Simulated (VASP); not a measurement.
# AgRh (P-6m2) in VASP: further runs

Aim: see how the results for AgRh move with the level of theory and the settings. Levels: HSE06, PBE0. Tasks: single point.

All numbers are computed with VASP 6.6.1; they aren't measurements. Logs are shortened: lines on timing, memory, paths and dates and some standing lists are left out, and cuts for length are marked.

## (1) The cell of the first run

Symmetry: P-6m2, No. 187, hexagonal system. Conventional cell: a = 2.796 Å, b = 2.796 Å, c = 4.840 Å, α = 90.00°, β = 90.00°, γ = 120.00°. Within 3.7 Å of Ag (site symmetry -6m2) lie 6 Ag at 2.80 Å and 6 Rh at 2.91 Å. Within 3.7 Å of Rh (site symmetry -6m2) lie 6 Rh at 2.80 Å and 6 Ag at 2.91 Å.

## (2) Single point, HSE06

Input file POSCAR:

```
AgRh
1.0
    2.7959833597      0.0000000000      0.0000000000
   -1.3979916799      2.4213926181      0.0000000000
    0.0000000000      0.0000000000      4.8404479744
Ag Rh
1 1
Direct
    0.0000000000      0.0000000000      0.5000000000
    0.6666666667      0.3333333333      0.0000000000
```

Input file INCAR.step1:

```
  PREC = Accurate
  ENCUT = 520
  EDIFF = 1E-5
  ISMEAR = -1
  SIGMA = 0.05
  LREAL = F
  LASPH = T
  NELM = 100
  ALGO = Normal
  ISIF = 2
  LWAVE = T
  NBANDS = 20
  GGA = PE
```

Input file INCAR.step2:

```
  PREC = Accurate
  ENCUT = 520
  EDIFF = 1E-6
  ISMEAR = -1
  SIGMA = 0.05
  LREAL = F
  LASPH = T
  NELM = 100
  ALGO = Normal
  ISIF = 2
  LWAVE = F
  LCHARG = T
  GGA = PE
  LHFCALC = T
  HFSCREEN = 0.2079
  PRECFOCK = Normal
  LELF = T
  LVHAR = T
  NBANDS = 20
  ISTART = 1
```

Input file KPOINTS:

```
Automatic mesh
0
Gamma
  6 6 4
```

Potentials or basis: VASP PAW PBE potentials, release 64 (Ag, Rh_pv).

Command:

```console
cat potpaw_PBE.64/Ag/POTCAR potpaw_PBE.64/Rh_pv/POTCAR > POTCAR
cp INCAR.step1 INCAR
mpirun -np 1 vasp_std > vasp.out
cp INCAR.step2 INCAR
mpirun -np 1 vasp_std > vasp.out
```

OUTCAR:

```text
PREC = Accurate
   ENCUT = 520
   EDIFF = 1E-6
   ISMEAR = -1
   LREAL = F
   LASPH = T
   NELM = 100
   ISIF = 2
   GGA = PE
   LHFCALC = T
   HFSCREEN = 0.2079
   PRECFOCK = Normal
   ISTART = 1

 ion  position               nearest neighbor table
   1  0.000  0.000  0.500-   2 2.91   2 2.91   2 2.91   2 2.91   2 2.91   2 2.91
   2  0.667  0.333  0.000-   1 2.91   1 2.91   1 2.91   1 2.91   1 2.91   1 2.91

  LATTYP: Found a hexagonal cell.
 ALAT       =     2.7959833597
 C/A-ratio  =     1.7312148721

  Lattice vectors:

 A1 = (   2.7959833597,   0.0000000000,   0.0000000000)
 A2 = (  -1.3979916799,   2.4213926181,   0.0000000000)
 A3 = (   0.0000000000,   0.0000000000,   4.8404479744)

Analysis of symmetry for initial positions (statically):
=====================================================================
 Subroutine PRICEL returns:
 Original cell was already a primitive cell.

 Routine SETGRP: Setting up the symmetry group for a
 hexagonal supercell.

 Subroutine GETGRP returns: Found 12 space group operations
 (whereof 12 operations were pure point group operations)
 out of a pool of 24 trial point group operations.

The static configuration has the point symmetry D_3h.

Analysis of symmetry for dynamics (positions and initial velocities):
=====================================================================
 Subroutine PRICEL returns:
 Original cell was already a primitive cell.

 Routine SETGRP: Setting up the symmetry group for a
 hexagonal supercell.

 Subroutine GETGRP returns: Found 12 space group operations
 (whereof 12 operations were pure point group operations)
 out of a pool of 24 trial point group operations.

The dynamic configuration has the point symmetry D_3h.

 Subroutine INISYM returns: Found 12 space group operations
 (whereof 12 operations are pure point group operations),
 and found     1 'primitive' translations

----------------------------------------------------------------------------------------

                                     Primitive cell

  volume of cell :      32.7707

  direct lattice vectors                    reciprocal lattice vectors
     2.795983360  0.000000000  0.000000000     0.357655920  0.206492742  0.000000000
    -1.397991680  2.421392618  0.000000000     0.000000000  0.412985483  0.000000000
     0.000000000  0.000000000  4.840447974     0.000000000  0.000000000  0.206592449

  length of vectors
     2.795983360  2.795983360  4.840447974     0.412985483  0.412985483  0.206592449

  position of ions in fractional coordinates (direct lattice)
     0.000000000  0.000000000  0.500000000
     0.666666667  0.333333333  0.000000000

  ion indices of the primitive-cell ions
   primitive index   ion index
                 1           1
                 2           2

----------------------------------------------------------------------------------------

 KPOINTS: Automatic mesh

Automatic generation of k-mesh.
 Grid dimensions read from file:
 generate k-points for:    6    6    4

 Generating k-lattice:

  Cartesian coordinates                     Fractional coordinates (reciprocal lattice)
     0.059609320  0.034415457  0.000000000     0.166666667 -0.000000000  0.000000000
     0.000000000  0.068830914  0.000000000     0.000000000  0.166666667  0.000000000
     0.000000000  0.000000000  0.051648112     0.000000000  0.000000000  0.250000000

  Length of vectors
     0.068830914  0.068830914  0.051648112

  Shift w.r.t. Gamma in fractional coordinates (k-lattice)
     0.000000000  0.000000000  0.000000000

 Subroutine IBZKPT returns following result:
 ===========================================

 Found     21 irreducible k-points:

 Following reciprocal coordinates:
            Coordinates               Weight
  0.000000  0.000000  0.000000      1.000000
  0.166667 -0.000000  0.000000      6.000000
  0.333333 -0.000000  0.000000      6.000000
  0.500000 -0.000000  0.000000      3.000000
  0.166667  0.166667  0.000000      6.000000
  0.333333  0.166667  0.000000     12.000000
[... 13 lines left out ...]
  0.333333  0.166667  0.500000     12.000000
  0.333333  0.333333  0.500000      2.000000
   k-points           NKPTS =     21   k-points in BZ     NKDIM =    144   number of bands    NBANDS=     20
   number of dos      NEDOS =    301   number of ions     NIONS =      2
   total plane-waves  NPLWV =  20736
   dimension x,y,z NGX =    24 NGY =   24 NGZ =   36
   dimension x,y,z NGXF=    48 NGYF=   48 NGZF=   72
   ions per type =               1   1
   NGX,Y,Z   is equivalent  to a cutoff of  14.27, 14.27, 12.36 a.u.
   NGXF,Y,Z  is equivalent  to a cutoff of  28.54, 28.54, 24.73 a.u.
 SYSTEM =  unknown system
   PREC   = accura    normal or accurate (medium, high low for compatibility)
   ISTART =      1    job   : 0-new  1-cont  2-samecut
   ICHARG =      0    charge: 1-file 2-atom 10-const
   ISPIN  =      1    spin polarized calculation?
   LNONCOLLINEAR =      F non collinear calculations
   LSORBIT =      F    spin-orbit coupling
   LASPH  =      T    aspherical Exc in radial PAW
   ENCUT  =  520.0 eV  38.22 Ry    6.18 a.u.   5.20  5.20  9.00*2*pi/ulx,y,z
   NELM   =    100;   NELMIN=  2; NELMDL=  0     # of ELM steps
   EDIFF  = 0.1E-05   stopping-criterion for ELM
   LREAL  =      F    real-space projection
   EDIFFG = 0.1E-04   stopping-criterion for IOM
   NSW    =      0    number of steps for IOM
   IBRION =     -1    ionic relax: 0-MD 1-quasi-New 2-CG
   NFREE  =      0    steps in history (QN), initial steepest desc. (CG)
   ISIF   =      2    stress and relaxation
   ISYM   =      3    0-nonsym 1-usesym 2-fastsym
   POTIM  = 0.5000    time-step for ionic-motion
   TEBEG  =    0.0;   TEEND  =   0.0 temperature during run
   PSTRESS=    0.0 pullay stress
   NELECT =      26.0000    total number of electrons
   NUPDOWN=      -1.0000    fix difference up-down
   EMIN   =  10.00;   EMAX   =-10.00  energy-range for DOS
   EFERMI =   0.00;   METHOD = LEGACY
   ISMEAR =    -1;   SIGMA  =   0.05  broadening in eV -4-tet -1-fermi 0-gaus
   EFERMI_NEDOS =   21; number of points for ismear=-14 and -15
   IALGO  =     38    algorithm
   IMIX   =      1    mixing-type and parameters
     AMIX     =   0.40;   BMIX     =  1.00
     AMIX_MAG =   1.60;   BMIX_MAG =  1.00
  volume/ion in A,a.u.               =      16.39       110.57
  Fermi-wavevector in a.u.,A,eV,Ry     =   1.515552  2.863978 31.251191  2.296898
  Thomas-Fermi vector in A             =   2.625060
   LORBIT       =      0    0 simple, 1 ext, 2 COOP (PROOUT), +10 PAW based schemes
   GGA     = PE    functional components
   LHFCALC =     T    Hartree Fock is set to
   PRECFOCK=normal    Normal, Fast or Accurate (Low or Medium for compatibility)
   ENCUT4O =  -1.0   cutoff for four orbital integrals eV
   NKREDX  =     1    reduce k-point grid by
   NKREDY  =     1    reduce k-point grid by
   NKREDZ  =     1    reduce k-point grid by
   AEXX    =    0.2500 exact exchange contribution
   HFSCREEN=    0.2079 screening length (either q_TF or 0.3 A-1)
   HFSCREENC=   0.2079 screening length for correlation (either q_TF or 0.3 A-1)
   ENCUTFOCK=  -1.0 apply spherical cutoff to Coloumb kernel
   IVDW    =     0    specifies the selected vdW correction
   LEPSILON=     F    determine dielectric tensor
   LRPA    =     F    only Hartree local field effects (RPA)
 non-spin polarized calculation
  energy-cutoff  :      520.00
  volume of cell :       32.77
 maximum number of plane-waves:       895
 NGX is ok and might be reduce to    24

 number of electron      25.9999999 magnetization

 Free energy of the ion-electron system (eV)
  ---------------------------------------------------
  ext. energy  EPLUGINS =         0.00000000
  ---------------------------------------------------
  free energy    TOTEN  =       -10.69656499 eV

  energy without entropy =      -10.68979523  energy(sigma->0) =      -10.69318011

 E-fermi :   7.9354     XC(G=0): -10.3138

 val. band max:        7.9052692520   @ k =   0.1667  -0.0000   0.5000
 cond. band min:       7.9746832887   @ k =   0.5000  -0.0000   0.5000
 fundamental gap:      0.0694140366
 Fermi energy:         7.9354044685

 k-point     1 :       0.0000    0.0000    0.0000
  band No.  band energies     occupation
      1     -40.4429      2.00000
      2     -40.4429      2.00000
      3     -40.2412      2.00000
      4       0.4672      2.00000
      5       1.4794      2.00000
      6       2.7795      2.00000
[... 12 lines left out ...]
     19      28.1183      0.00000
     20      30.7440      0.00000

 k-point     2 :       0.1667   -0.0000    0.0000
  band No.  band energies     occupation
      1     -40.5608      2.00000
      2     -40.4721      2.00000
      3     -40.2292      2.00000
      4       1.3394      2.00000
      5       1.9146      2.00000
      6       2.6074      2.00000
[... 12 lines left out ...]
     19      27.4117      0.00000
     20      27.5525      0.00000

 k-point     3 :       0.3333   -0.0000    0.0000
  band No.  band energies     occupation
      1     -40.7929      2.00000
      2     -40.5291      2.00000
      3     -40.2039      2.00000
      4       1.3944      2.00000
      5       2.2853      2.00000
      6       2.6427      2.00000
[... 12 lines left out ...]
     19      24.1048      0.00000
     20      25.3053      0.00000

 k-point     4 :       0.5000   -0.0000    0.0000
  band No.  band energies     occupation
      1     -40.9071      2.00000
      2     -40.5564      2.00000
      3     -40.1908      2.00000
      4       1.1099      2.00000
      5       1.8519      2.00000
      6       2.7417      2.00000
[... 12 lines left out ...]
     19      21.4661      0.00000
     20      22.0699      0.00000

 k-point     5 :       0.1667    0.1667    0.0000
  band No.  band energies     occupation
      1     -40.7131      2.00000
      2     -40.5371      2.00000
      3     -40.2104      2.00000
      4       2.1355      2.00000
      5       2.3823      2.00000
      6       2.6206      2.00000
[... 12 lines left out ...]
     19      25.7527      0.00000
     20      27.4163      0.00000

 k-point     6 :       0.3333    0.1667    0.0000
  band No.  band energies     occupation
      1     -40.8468      2.00000
      2     -40.6158      2.00000
      3     -40.1907      2.00000
      4       1.7032      2.00000
      5       2.0547      2.00000
      6       2.9346      2.00000
[... 12 lines left out ...]
     19      22.7846      0.00000
     20      22.8674      0.00000

 k-point     7 :       0.3333    0.3333    0.0000
  band No.  band energies     occupation
      1     -40.7665      2.00000
      2     -40.7655      2.00000
      3     -40.1839      2.00000
      4       2.1448      2.00000
      5       2.5792      2.00000
      6       2.7360      2.00000
[... 12 lines left out ...]
     19      21.3800      0.00000
     20      22.0236      0.00000
[... 208 lines left out ...]
 k-point    17 :       0.3333   -0.0000    0.5000
  band No.  band energies     occupation
      1     -40.7933      2.00000
      2     -40.5292      2.00000
      3     -40.2059      2.00000
      4       1.4708      2.00000
      5       1.9277      2.00000
      6       2.7210      2.00000
[... 12 lines left out ...]
     19      23.3934      0.00000
     20      26.1990      0.00000

 k-point    18 :       0.5000   -0.0000    0.5000
  band No.  band energies     occupation
      1     -40.9073      2.00000
      2     -40.5565      2.00000
      3     -40.1935      2.00000
      4       1.1730      2.00000
      5       1.6001      2.00000
      6       2.6213      2.00000
[... 12 lines left out ...]
     19      24.2003      0.00000
     20      24.8790      0.00000

 k-point    19 :       0.1667    0.1667    0.5000
  band No.  band energies     occupation
      1     -40.7135      2.00000
      2     -40.5373      2.00000
      3     -40.2119      2.00000
      4       2.1748      2.00000
      5       2.2233      2.00000
      6       2.5090      2.00000
[... 12 lines left out ...]
     19      23.2395      0.00000
     20      23.7399      0.00000

 k-point    20 :       0.3333    0.1667    0.5000
  band No.  band energies     occupation
      1     -40.8470      2.00000
      2     -40.6159      2.00000
      3     -40.1934      2.00000
      4       1.7820      2.00000
      5       1.8839      2.00000
      6       2.7482      2.00000
[... 12 lines left out ...]
     19      22.1432      0.00000
     20      24.5010      0.00000

 k-point    21 :       0.3333    0.3333    0.5000
  band No.  band energies     occupation
      1     -40.7663      2.00000
      2     -40.7655      2.00000
      3     -40.1870      2.00000
      4       2.2922      2.00000
      5       2.5878      2.00000
      6       2.7809      2.00000
[... 12 lines left out ...]
     19      17.9578      0.00000
     20      27.0815      0.00000

------------------------ aborting loop because EDIFF is reached ----------------------------------------

  FORCE on cell =-STRESS in cart. coord.  units (eV):
  Direction    XX          YY          ZZ          XY          YZ          ZX
  --------------------------------------------------------------------------------------
  -------------------------------------------------------------------------------------
  Total       -1.7098316     -1.7098316     -1.9457980      0.0000000      0.0000000      0.0000000
  in kB      -83.5946676    -83.5946676    -95.1311996      0.0000000      0.0000000      0.0000000
  external PRESSURE =     -87.4401783 kB  Pullay stress =       0.0000000 kB

 VOLUME and BASIS-vectors are now :
 -----------------------------------------------------------------------------
  energy-cutoff  :      520.00
  volume of cell :       32.77
      direct lattice vectors                 reciprocal lattice vectors
     2.795983360  0.000000000  0.000000000     0.357655920  0.206492742  0.000000000
    -1.397991680  2.421392618  0.000000000     0.000000000  0.412985483  0.000000000
     0.000000000  0.000000000  4.840447974     0.000000000  0.000000000  0.206592449

 POSITION                                       TOTAL-FORCE (eV/Angst)
 -----------------------------------------------------------------------------------
      0.00000      0.00000      2.42022        -0.000000      0.000000      0.000000
      1.39799      0.80713      0.00000         0.000000     -0.000000      0.000000
 -----------------------------------------------------------------------------------
    total drift:                               -0.000000      0.000000     -0.000000

  FREE ENERGIE OF THE ION-ELECTRON SYSTEM (eV)
  ---------------------------------------------------
  free  energy   TOTEN  =       -10.6965649931 eV

  energy  without entropy=      -10.6897952262  energy(sigma->0) =      -10.69318011
```

Run time: 32 min. Hardware: 1 thread of Intel Xeon 6975P-C (Granite Rapids), shared host; peak memory 0.27 GiB.

Results:

```yaml
Free_energy: -10.6966 eV
Pressure: -8.7 GPa
Band_gap_on_the_k_mesh: zero (bands 13 and 14 overlap by 2.01 eV)
```

Caveat: the k points lie up to 0.43 Å⁻¹ apart, too coarse for converged energies and pressures of a metal; the PAW data sets were made with another functional, which shifts forces and pressure a little.

## (3) Single point, PBE0

POSCAR is that of step 2.

Input file INCAR.step1:

```
PREC = Accurate ; ENCUT = 520
EDIFF = 1E-5 ; ISMEAR = -1
SIGMA = 0.05 ; LREAL = F
LASPH = T ; NELM = 80
ALGO = Normal ; ISIF = 2
LWAVE = T ; LCHARG = F
NBANDS = 20 ; GGA = PE
```

Input file INCAR.step2:

```
PREC = Accurate ; ENCUT = 520
EDIFF = 1E-6 ; ISMEAR = -1
SIGMA = 0.05 ; LREAL = F
LASPH = T ; NELM = 80
ALGO = Normal ; ISIF = 2
LWAVE = F ; LCHARG = F
GGA = PE ; LHFCALC = T
AEXX = 0.25 ; PRECFOCK = Normal
NBANDS = 20 ; ISTART = 1
```

KPOINTS is that of step 2.

Potentials or basis: VASP PAW PBE potentials, release 64 (Ag, Rh_pv).

Command:

```console
cat potpaw_PBE.64/Ag/POTCAR potpaw_PBE.64/Rh_pv/POTCAR > POTCAR
cp INCAR.step1 INCAR
mpirun -np 1 vasp_std > vasp.out
cp INCAR.step2 INCAR
mpirun -np 1 vasp_std > vasp.out
```

Run time: 42 min. Hardware: 1 thread of Intel Xeon 6975P-C (Granite Rapids), shared host; peak memory 0.17 GiB.

It converged, with:

```
Free energy            : -11.7364 eV
Pressure               : -9.0 GPa
Band gap on the k mesh : zero (bands 13 and 14 overlap by 2.70 eV)
```

Stress tensor (GPa, compression positive):
```
-8.98  0.00  0.00
 0.00 -8.98  0.00
 0.00  0.00 -9.10
```

Levels at points of the mesh, in eV from the Fermi level:
| k point | band 9 | band 10 | band 11 | band 12 | band 13 | band 14 | band 15 | band 16 | band 17 | band 18 |
| --- | --- | --- | --- | --- | --- | --- | --- | --- | --- | --- |
| (0.00, 0.00, 0.00) | -4.26 | -4.01 | -2.29 | -2.29 | 0.25 | 0.25 | 1.00 | 6.82 | 18.35 | 19.02 |
| (0.50, 0.00, 0.00) | -3.49 | -3.34 | -1.96 | -0.82 | 2.02 | 2.65 | 5.28 | 10.00 | 10.23 | 13.49 |
| (0.00, 0.00, 0.50) | -4.29 | -4.29 | -2.88 | -2.13 | -2.13 | -0.39 | -0.39 | 13.20 | 14.30 | 18.58 |
| (0.50, 0.00, 0.50) | -3.34 | -2.56 | -1.30 | -0.30 | 2.03 | 2.73 | 3.47 | 7.99 | 9.53 | 16.34 |

Caveat: the k points lie up to 0.43 Å⁻¹ apart, too coarse for converged energies and pressures of a metal; the PAW data sets were made with another functional, which shifts forces and pressure a little.

(Continued in part 2 of 2.)

The gap in the log of VASP goes by the Fermi energy; the results here count the filled bands.